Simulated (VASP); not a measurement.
Input of a VASP 6.6.1 run:

INCAR

```
  ALGO = Normal
  EDIFF = 1E-8
  ENCUT = 520
  GGA = PE
  ISIF = 2
  ISMEAR = -1
  LASPH = True
  LCHARG = False
  LEFG = True
  LREAL = False
  LWAVE = False
  NBANDS = 11
  NELM = 60
  PREC = Accurate
  SIGMA = 0.05
```

File KPOINTS:

```
k-points
0
Gamma
  18 18 18
```

The input POSCAR:

```
Pd
1.0
    0.0000000000      1.9837980000      1.9449000000
    1.9837980000      0.0000000000      1.9449000000
    1.9837980000      1.9837980000      0.0000000000
Pd
1
Direct
    0.0000000000      0.0000000000      0.0000000000
```

Potentials or basis: VASP PAW PBE potentials, release 64 (Pd).

Run with:

```bash
$ cat potpaw_PBE.64/Pd/POTCAR > POTCAR
$ mpirun -np 1 vasp_std > vasp.out
```

(1) Predict the pressure.

(2) Estimate the band gap on the k mesh.

Results:

(1) -0.1 GPa.

(2) zero (bands 5 and 6 overlap by 1.51 eV).

Caveat: the cell differs from its parent crystal (equal xx and yy strain of +2 %); without QUAD_EFG the Cq values of the log hold for a quadrupole moment of 1 mb, not for the nuclei.

The VASP run behind this took 92 s of wall time on one MPI rank of Intel Xeon Platinum 8259CL (Skylake/Cascade Lake). The host was shared with other jobs.
